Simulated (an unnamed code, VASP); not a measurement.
# One calculation of Ir2Rh3, two programs

File INCAR:

```
PREC = Accurate
ENCUT = 500
EDIFF = 1E-6
ISMEAR = 0
SIGMA = 0.1
LREAL = False
LASPH = True
NELM = 300
ALGO = All
ISIF = 2
LWAVE = False
LCHARG = False
GGA = PE
NBANDS = 74
GGA_COMPAT = False
ISEARCH = 1
KPAR = 4
```

File KPOINTS:

```
Automatic mesh
0
Gamma
  6 6 1
```

File POSCAR:

```
Ir2Rh3
1.0
    2.6671348900      0.0000000000      0.0000000000
   -1.3335674400      2.3098065700      0.0000000000
    0.0000000000      0.0000000000     22.4407341000
Ir Rh
4 6
Direct
    0.3333333300      0.6666666700      0.9000000000
    0.3333333300      0.6666666700      0.1000000000
    0.3333333300      0.6666666700      0.5000000000
    0.6666666700      0.3333333300      0.0000000000
    0.3333333300      0.6666666700      0.3000000000
    0.3333333300      0.6666666700      0.7000000000
    0.6666666700      0.3333333300      0.8000000000
    0.6666666700      0.3333333300      0.2000000000
    0.6666666700      0.3333333300      0.4000000000
    0.6666666700      0.3333333300      0.6000000000
```

Input for the unnamed code:

```yaml
crystal:
  lattice:
    - [2.66713489, 0.0, 0.0]
    - [-1.33356744, 2.30980657, 0.0]
    - [0.0, 0.0, 22.4407341]
  atoms:
    - { symbol: Ir, position: [0.33333333, 0.66666667, 0.9] }
    - { symbol: Ir, position: [0.33333333, 0.66666667, 0.1] }
    - { symbol: Ir, position: [0.33333333, 0.66666667, 0.5] }
    - { symbol: Ir, position: [0.66666667, 0.33333333, 0.0] }
    - { symbol: Rh, position: [0.33333333, 0.66666667, 0.3] }
    - { symbol: Rh, position: [0.33333333, 0.66666667, 0.7] }
    - { symbol: Rh, position: [0.66666667, 0.33333333, 0.8] }
    - { symbol: Rh, position: [0.66666667, 0.33333333, 0.2] }
    - { symbol: Rh, position: [0.66666667, 0.33333333, 0.4] }
    - { symbol: Rh, position: [0.66666667, 0.33333333, 0.6] }
basis:
  ecutwfc: 420
kpoints:
  mp_grid: { grid: [6, 6, 1] }
hamiltonian:
  xc: pbe
scf:
  occupations: { method: gaussian, width: 0.1 }
  lower_state_search: "off"
output:
  forces: true
  stress: true
  eigenvalues: true
```

Alike in both runs: task single point; functional PBE; k mesh 6 × 6 × 1; occupations gaussian, width 0.1 eV; no spin polarisation.

|  | VASP | unnamed code |
| --- | --- | --- |
| version | VASP 6.6.1 | unnamed code |
| potentials or method | VASP PAW PBE potentials, release 64 (Ir, Rh_pv) | scalar-relativistic, plane waves, PAW |
| plane-wave cutoff (eV) | 500 | 420 |
| valence electrons in the cell | 126 | 170 |

The unnamed code gave:

```
gap on the k mesh at the Fermi level (eV)                     : none
pressure (GPa)                                                : 11.9
traceless stress, the component that is largest in VASP (GPa) : -13.13
rms of the force components (eV/Å)                            : 0.045
```

Problem. What did VASP give for the same quantities?

Solution. gap on the k mesh at the Fermi level (eV): none; pressure (GPa): 12.2; traceless stress, the component that is largest in VASP (GPa): -13.07; rms of the force components (eV/Å): 0.053.

Atom by atom the forces differ by 0.011 eV/Å (rms over components). A gap of «none» marks a metal or a gap that the smearing closes. VASP's potentials hold 126 valence electrons a cell and the unnamed code's 170, so a difference there can come from the potentials and not from the codes.

The k mesh is coarse, so the values compare programs but aren't converged. Spin-orbit coupling is off throughout.

Time and hardware:

|  | unnamed code | VASP |
| --- | --- | --- |
| wall time | 2.4 s | not given |
| run on | 4 threads | 4 cores (one MPI rank each) |
| processor | AMD EPYC 7R43 (Zen 3) | Intel Xeon 6975P-C (Granite Rapids) |
| launch command | `dft run input.yaml --threads 4 --pin off --max-ram 8192MiB --backend cpu --events-out ev --progress --plain --runs-dir out` | `mpirun -np 4 vasp_std > vasp.out` |

Each run was timed once on a host shared with other jobs, which can slow it. A time includes anything else that the run computed. The unnamed code was a development build. These times show the scale of the cost.
